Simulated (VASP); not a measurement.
# Sr (Fd-3m) in VASP: notebook

Sr is run at these levels: PBE; tasks: single point, relaxation of cell and atoms.

Everything below comes from runs of VASP 6.6.1. Logs are shortened: lines on timing, memory, paths and dates and some standing lists are left out, and cuts for length are marked.

**1. The cell of the first run**

The structure is cubic, space group Fd-3m (No. 227). The conventional cell has a = 9.682 Å, b = 9.682 Å, c = 9.682 Å, α = 90.00°, β = 90.00°, γ = 90.00°. Within 5.5 Å of Sr (site symmetry -43m) lie 4 Sr at 4.19 Å.

**2. Single point, PBE (volume scaled by 1.02)**

INCAR

```
PREC     = Accurate       # precision mode
ENCUT    = 520            # plane-wave cutoff, eV
EDIFF    = 1E-7           # SCF threshold, eV
ISMEAR   = -1             # smearing method
SIGMA    = 0.08           # smearing width, eV
LREAL    = False          # projectors in reciprocal space
LASPH    = True           # aspherical terms in the spheres
NELM     = 100            # most SCF steps
ALGO     = Normal         # electronic algorithm
ISIF     = 2              # what is computed and relaxed
LWAVE    = False          # write WAVECAR
LCHARG   = False          # write CHGCAR
GGA      = PE             # functional
NBANDS   = 17             # bands
```

KPOINTS

```
Automatic mesh
0
Gamma
  11 11 11
```

POSCAR

```
Sr
1.0
    0.0000000000      4.8409721931      4.8409721931
    4.8409721931      0.0000000000      4.8409721931
    4.8409721931      4.8409721931      0.0000000000
Sr
2
Direct
    0.0000000000      0.0000000000      0.0000000000
    0.2500000000      0.2500000000      0.2500000000
```

Potentials or basis: VASP PAW PBE potentials, release 64 (Sr_sv).

Launch:

```console
$ cat potpaw_PBE.64/Sr_sv/POTCAR > POTCAR
$ mpirun -np 1 vasp_std > vasp.out
```

OUTCAR:

```text
PREC = Accurate
   ENCUT = 520
   EDIFF = 1E-7
   ISMEAR = -1
   LREAL = False
   LASPH = True
   NELM = 100
   ISIF = 2
   GGA = PE

 ion  position               nearest neighbor table
   1  0.000  0.000  0.000-   2 4.19   2 4.19   2 4.19   2 4.19
   2  0.250  0.250  0.250-   1 4.19   1 4.19   1 4.19   1 4.19

  LATTYP: Found a face centered cubic cell.
 ALAT       =     9.6819443862

  Lattice vectors:

 A1 = (   0.0000000000,   4.8409721931,   4.8409721931)
 A2 = (   4.8409721931,   0.0000000000,   4.8409721931)
 A3 = (   4.8409721931,   4.8409721931,   0.0000000000)

Analysis of symmetry for initial positions (statically):
=====================================================================
 Subroutine PRICEL returns:
 Original cell was already a primitive cell.

 Routine SETGRP: Setting up the symmetry group for a
 face centered cubic supercell.

 Subroutine GETGRP returns: Found 48 space group operations
 (whereof 24 operations were pure point group operations)
 out of a pool of 48 trial point group operations.

The static configuration has the point symmetry T_d .
 The point group associated with its full space group is O_h .

Analysis of symmetry for dynamics (positions and initial velocities):
=====================================================================
 Subroutine PRICEL returns:
 Original cell was already a primitive cell.

 Routine SETGRP: Setting up the symmetry group for a
 face centered cubic supercell.

 Subroutine GETGRP returns: Found 48 space group operations
 (whereof 24 operations were pure point group operations)
 out of a pool of 48 trial point group operations.

The dynamic configuration has the point symmetry T_d .
 The point group associated with its full space group is O_h .

 Subroutine INISYM returns: Found 48 space group operations
 (whereof 24 operations are pure point group operations),
 and found     1 'primitive' translations

----------------------------------------------------------------------------------------

                                     Primitive cell

  volume of cell :     226.8965

  direct lattice vectors                    reciprocal lattice vectors
     0.000000000  4.840972193  4.840972193    -0.103285039  0.103285039  0.103285039
     4.840972193  0.000000000  4.840972193     0.103285039 -0.103285039  0.103285039
     4.840972193  4.840972193  0.000000000     0.103285039  0.103285039 -0.103285039
[... 76 lines left out ...]
   ISTART =      0    job   : 0-new  1-cont  2-samecut
   ICHARG =      2    charge: 1-file 2-atom 10-const
   ISPIN  =      1    spin polarized calculation?
   LNONCOLLINEAR =      F non collinear calculations
   LSORBIT =      F    spin-orbit coupling
   LASPH  =      T    aspherical Exc in radial PAW
   ENCUT  =  520.0 eV  38.22 Ry    6.18 a.u.  12.73 12.73 12.73*2*pi/ulx,y,z
   NELM   =    100;   NELMIN=  2; NELMDL= -5     # of ELM steps
   EDIFF  = 0.1E-06   stopping-criterion for ELM
   LREAL  =      F    real-space projection
   EDIFFG = 0.1E-05   stopping-criterion for IOM
   NSW    =      0    number of steps for IOM
   IBRION =     -1    ionic relax: 0-MD 1-quasi-New 2-CG
   NFREE  =      0    steps in history (QN), initial steepest desc. (CG)
   ISIF   =      2    stress and relaxation
   ISYM   =      2    0-nonsym 1-usesym 2-fastsym
   POTIM  = 0.5000    time-step for ionic-motion
   TEBEG  =    0.0;   TEEND  =   0.0 temperature during run
   PSTRESS=    0.0 pullay stress
   NELECT =      20.0000    total number of electrons
   NUPDOWN=      -1.0000    fix difference up-down
   EMIN   =  10.00;   EMAX   =-10.00  energy-range for DOS
   EFERMI =   0.00;   METHOD = LEGACY
   ISMEAR =    -1;   SIGMA  =   0.08  broadening in eV -4-tet -1-fermi 0-gaus
   EFERMI_NEDOS =   21; number of points for ismear=-14 and -15
   IALGO  =     38    algorithm
   IMIX   =      4    mixing-type and parameters
     AMIX     =   0.40;   BMIX     =  1.00
     AMIX_MAG =   1.60;   BMIX_MAG =  1.00
  volume/ion in A,a.u.               =     113.45       765.59
  Fermi-wavevector in a.u.,A,eV,Ry     =   0.728577  1.376811  7.222309  0.530825
  Thomas-Fermi vector in A             =   1.820085
   LORBIT       =      0    0 simple, 1 ext, 2 COOP (PROOUT), +10 PAW based schemes
   GGA     = PE    functional components
   LHFCALC =     F    Hartree Fock is set to
   AEXX    =    0.0000 exact exchange contribution
   IVDW    =     0    specifies the selected vdW correction
   LEPSILON=     F    determine dielectric tensor
   LRPA    =     F    only Hartree local field effects (RPA)
 non-spin polarized calculation
  energy-cutoff  :      520.00
  volume of cell :      226.90
 maximum number of plane-waves:      6183
 NGX is ok and might be reduce to    54
   NGX = 25   NGY = 25   NGZ = 25

 number of electron      20.0000000 magnetization

 Free energy of the ion-electron system (eV)
  ---------------------------------------------------
  ext. energy  EPLUGINS =         0.00000000
  ---------------------------------------------------
  free energy    TOTEN  =        -1.39925437 eV

  energy without entropy =       -1.32815153  energy(sigma->0) =       -1.36370295

 E-fermi :  -0.3411     XC(G=0):  -5.2421

 val. band max:       -0.3431146220   @ k =   0.2727   0.0000   0.0000
 cond. band min:      -0.3334333049   @ k =  -0.3636   0.2727   0.0000
 fundamental gap:      0.0096813172
 Fermi energy:        -0.3410797159

 k-point     1 :       0.0000    0.0000    0.0000
  band No.  band energies     occupation
      1     -38.0214      2.00000
      2     -38.0101      2.00000
      3     -19.9936      2.00000
      4     -19.9936      2.00000
      5     -19.9936      2.00000
      6     -19.9311      2.00000
[... 457 lines left out ...]
      4     -19.9968      2.00000
      5     -19.9879      2.00000
      6     -19.9372      2.00000
[... 9 lines left out ...]
     16       1.0907      0.00000
     17       1.2184      0.00000

 [... further k-points ...]
[... 5 lines left out ...]
  --------------------------------------------------------------------------------------
  -------------------------------------------------------------------------------------
  Total       -0.0634564     -0.0634564     -0.0634564      0.0000000      0.0000000     -0.0000000
  in kB       -0.4480826     -0.4480826     -0.4480826      0.0000000      0.0000000     -0.0000000
  external PRESSURE =      -0.4480826 kB  Pullay stress =       0.0000000 kB

 VOLUME and BASIS-vectors are now :
 -----------------------------------------------------------------------------
  energy-cutoff  :      520.00
  volume of cell :      226.90
      direct lattice vectors                 reciprocal lattice vectors
     0.000000000  4.840972193  4.840972193    -0.103285039  0.103285039  0.103285039
     4.840972193  0.000000000  4.840972193     0.103285039 -0.103285039  0.103285039
     4.840972193  4.840972193  0.000000000     0.103285039  0.103285039 -0.103285039

 POSITION                                       TOTAL-FORCE (eV/Angst)
 -----------------------------------------------------------------------------------
      0.00000      0.00000      0.00000        -0.000000      0.000000     -0.000000
      2.42049      2.42049      2.42049         0.000000      0.000000      0.000000
 -----------------------------------------------------------------------------------
    total drift:                                0.000000      0.000000     -0.000000

  FREE ENERGIE OF THE ION-ELECTRON SYSTEM (eV)
  ---------------------------------------------------
  free  energy   TOTEN  =        -1.3992543692 eV

  energy  without entropy=       -1.3281515335  energy(sigma->0) =       -1.36370295
```

OSZICAR:

```text
N       E                     dE             d eps       ncg     rms          rms(c)
DAV:   1     0.118157988073E+03    0.11816E+03   -0.81390E+03  1976   0.903E+02
DAV:   2     0.826211479418E+01   -0.10990E+03   -0.10861E+03  2412   0.208E+02
DAV:   3    -0.889447167336E+00   -0.91516E+01   -0.91194E+01  3299   0.450E+01
DAV:   4    -0.135630217145E+01   -0.46686E+00   -0.46598E+00  2698   0.802E+00
DAV:   5    -0.136771154930E+01   -0.11409E-01   -0.11405E-01  2931   0.110E+00    0.110E+01
DAV:   6    -0.138344408238E+01   -0.15733E-01   -0.12048E-02  2591   0.869E-01    0.620E+00
DAV:   7    -0.139745889948E+01   -0.14015E-01   -0.19554E-02  1983   0.109E+00    0.287E-01
DAV:   8    -0.139896732047E+01   -0.15084E-02   -0.29799E-03  3076   0.242E-01    0.415E-02
DAV:   9    -0.139911042723E+01   -0.14311E-03   -0.10567E-04  2765   0.452E-02    0.281E-02
DAV:  10    -0.139925185084E+01   -0.14142E-03   -0.20014E-04  2061   0.462E-02    0.897E-03
DAV:  11    -0.139925316623E+01   -0.13154E-05   -0.70614E-06  2792   0.697E-03    0.383E-03
DAV:  12    -0.139925437336E+01   -0.12071E-05   -0.47483E-06  1660   0.558E-03    0.233E-03
DAV:  13    -0.139925436921E+01    0.41482E-08   -0.34767E-07  2352   0.169E-03
   1 F= -.13992544E+01 E0= -.13637030E+01  d E =-.711028E-01
```

stdout:

```text
POSCAR found type information on POSCAR Sr
 POSCAR found :  1 types and       2 ions
 scaLAPACK will be used
 LDA part: xc-table for (Slater+PW92), standard interpolation
 POSCAR, INCAR and KPOINTS ok, starting setup
 FFT: planning ... GRIDC
 FFT: planning ... GRID_SOFT
 FFT: planning ... GRID
 WAVECAR not read
 entering main loop
```

Run time: 3.8 min. Hardware: 1 thread of Intel Xeon Platinum 8124M at 3.00GHz (Skylake/Cascade Lake), shared host; peak memory 0.49 GiB.

Results:

```yaml
Free_energy: -1.3993 eV
Pressure: 0.0 GPa
Band_gap_on_the_k_mesh: zero (band 10 reaches 0.29 eV, above the bottom of band 11 at -0.41 eV)
```

Caveat: the cell differs from its parent crystal (volume scaled by 1.02).

**3. Single point, PBE (volume scaled by 0.96)**

INCAR

```
SYSTEM = Sr
  PREC = Accurate
  ENCUT = 520
  EDIFF = 1E-7
  ISMEAR = -1
  SIGMA = 0.08
  LREAL = .FALSE.
  LASPH = .TRUE.
  NELM = 100
  ALGO = Normal
  ISIF = 2
  LWAVE = .FALSE.
  LCHARG = .FALSE.
  GGA = PE
  NBANDS = 17
```

KPOINTS

```
regular mesh
0
G
  11 11 11
  0 0 0
```

POSCAR

```
Sr
1.0
    0.0000000000      4.7441266567      4.7441266567
    4.7441266567      0.0000000000      4.7441266567
    4.7441266567      4.7441266567      0.0000000000
Sr
2
Direct
    0.0000000000      0.0000000000      0.0000000000
    0.2500000000      0.2500000000      0.2500000000
```

Potentials or basis: VASP PAW PBE potentials, release 64 (Sr_sv).

Launch:

```console
$ cat potpaw_PBE.64/Sr_sv/POTCAR > POTCAR
$ mpirun -np 1 vasp_std > vasp.out
```

Run time: 3.1 min. Hardware: 1 thread of Intel Xeon Platinum 8124M at 3.00GHz (Skylake/Cascade Lake), shared host; peak memory 0.43 GiB.

Results (log left out):

```yaml
Free_energy: -1.3959 eV
Pressure: 0.1 GPa
Band_gap_on_the_k_mesh: zero (band 10 reaches 0.42 eV, above the bottom of band 11 at -0.34 eV)
```

Levels at points of the mesh, in eV from the Fermi level:
```csv
k point,band 6,band 7,band 8,band 9,band 10,band 11,band 12,band 13,band 14,band 15
"(0.00, 0.00, 0.00)",-19.52,-19.52,-19.52,-2.70,0.66,0.66,0.66,0.87,0.87,1.41
```

Caveat: the cell differs from its parent crystal (volume scaled by 0.96).

**4. Single point, PBE**

This run uses another cell than the first one, of 111.22 Å³/atom, 0.980 times its volume.

INCAR

```
SYSTEM = Sr
PREC = Accurate
ENCUT = 520
EDIFF = 1E-6
ISMEAR = -1
SIGMA = 0.08
LREAL = .False.
LASPH = .True.
NELM = 100
ALGO = Normal
ISIF = 2
LWAVE = .False.
LCHARG = .True.
GGA = PE
LELF = .True.
LVHAR = .True.
NBANDS = 17
```

KPOINTS

```
Automatic mesh
0
Gamma
  11 11 11
  0 0 0
```

POSCAR

```
Sr
1.0
    0.0000000000      4.8091227721      4.8091227721
    4.8091227721      0.0000000000      4.8091227721
    4.8091227721      4.8091227721      0.0000000000
Sr
2
Direct
    0.0000000000      0.0000000000      0.0000000000
    0.2500000000      0.2500000000      0.2500000000
```

Launch:

```console
$ cat potpaw_PBE.64/Sr_sv/POTCAR > POTCAR
$ mpirun -np 1 vasp_std > vasp.out
```

Run time: 2.5 min. Hardware: 1 thread of Intel Xeon Platinum 8488C (Sapphire Rapids), shared host; peak memory 0.5 GiB.

It converged, with:

```yaml
Free_energy: -1.3997 eV
Pressure: 0.0 GPa
Band_gap_on_the_k_mesh: zero (band 10 reaches 0.33 eV, above the bottom of band 11 at -0.39 eV)
```

Levels at points of the mesh, in eV from the Fermi level:
| k point | band 8 | band 9 | band 10 | band 11 | band 12 | band 13 |
| --- | --- | --- | --- | --- | --- | --- |
| (0.00, 0.00, 0.00) | -19.57 | -2.66 | 0.64 | 0.64 | 0.64 | 0.87 |

**5. Relaxation of cell and atoms, PBE**

This run uses another cell than the first one, of 33.37 Å³/atom, 0.294 times its volume.

INCAR

```
  PREC = Accurate
  ENCUT = 600
  EDIFF = 1E-6
  ISMEAR = -1
  SIGMA = 0.08
  LREAL = F
  LASPH = T
  NELM = 100
  ALGO = Normal
  ISIF = 3
  LWAVE = F
  LCHARG = F
  GGA = PE
  IBRION = 2
  NSW = 100
  EDIFFG = -0.005
```

KPOINTS

```
Automatic mesh
0
Gamma
  11 11 11
```

POSCAR

```
Sr
1.0
    0.0000000000      3.2195088072      3.2195088072
    3.2195088072      0.0000000000      3.2195088072
    3.2195088072      3.2195088072      0.0000000000
Sr
2
Direct
    0.0000000000      0.0000000000      0.0000000000
    0.2500000000      0.2500000000      0.2500000000
```

Launch:

```console
$ cat potpaw_PBE.64/Sr_sv/POTCAR > POTCAR
$ mpirun -np 1 vasp_std > vasp.out
```

Wall time 3.2 min (1 thread of Intel Xeon Platinum 8488C (Sapphire Rapids), shared host); peak memory 0.24 GiB.

Results (log left out):

```
Free energy                            : -1.3688 eV
Relaxed volume                         : 108.41 Å³/atom
Relaxed cell                           : a = 6.743 Å, b = 6.743 Å, c = 6.743 Å, α = 60.00°, β = 60.00°, γ = 60.00°
Space group after relaxing (to 0.05 Å) : Fd-3m (No. 227)
Energy gained by relaxing              : 981.3 meV/atom
Ionic steps                            : 7
Pressure after relaxing                : 0.0 GPa
Band gap on the k mesh                 : zero (band 10 reaches 0.38 eV, above the bottom of band 11 at -0.36 eV)
```

Step by step:
```csv
step,energy change (eV),largest force (eV/Å),pressure (GPa),volume (Å³)
1,0.0000,0.0000,8.77,66.74
2,-0.6757,0.0000,4.03,85.98
3,-1.3467,0.0000,2.28,119.96
4,-1.9618,0.0000,0.06,212.62
5,-1.9624,0.0000,-0.02,218.07
6,-1.9625,0.0000,-0.01,217.27
7,-1.9625,0.0000,0.00,216.81
```

Final structure:
```
CELL_PARAMETERS angstrom
0.00000 4.76818 4.76818
4.76818 0.00000 4.76818
4.76818 4.76818 0.00000
ATOMIC_POSITIONS crystal
Sr 0.00000 0.00000 0.00000
Sr 0.25000 0.25000 0.25000
```

Levels at points of the mesh, in eV from the Fermi level:
| k point | band 7 | band 8 | band 9 | band 10 | band 11 | band 12 | band 13 | band 14 |
| --- | --- | --- | --- | --- | --- | --- | --- | --- |
| (0.00, 0.00, 0.00) | -19.54 | -19.54 | -2.68 | 0.65 | 0.65 | 0.65 | 0.87 | 0.87 |

Caveat: the volume moved by over 15 % at a fixed basis, so the end points are rough.

**6. Overview**

| task | cell | cutoff (eV) | gap on the mesh (eV) | pressure (GPa) |
| --- | --- | --- | --- | --- |
| single point | a = 6.846 Å, angles 60.0°, 2 atoms | 520 | none | 0.0 |
| single point | a = 6.709 Å, angles 60.0°, 2 atoms | 520 | none | 0.1 |
| single point | a = 6.801 Å, angles 60.0°, 2 atoms | 520 | none | 0.0 |
| relaxation of cell and atoms | relaxed from a = 4.553 Å, angles 60.0°, 2 atoms | 600 | none | 0.0 |

Alike in all rows: level PBE; potentials or basis VASP PAW PBE potentials, release 64 (Sr_sv); no spin polarisation; k mesh 11 × 11 × 11; smearing fermi-dirac 0.08 eV.

Caveats: the volume moved by over 15 % at a fixed basis, so the end points are rough (some runs).

Total energies depend on the potentials used, so only differences within one code and one set of settings carry meaning.
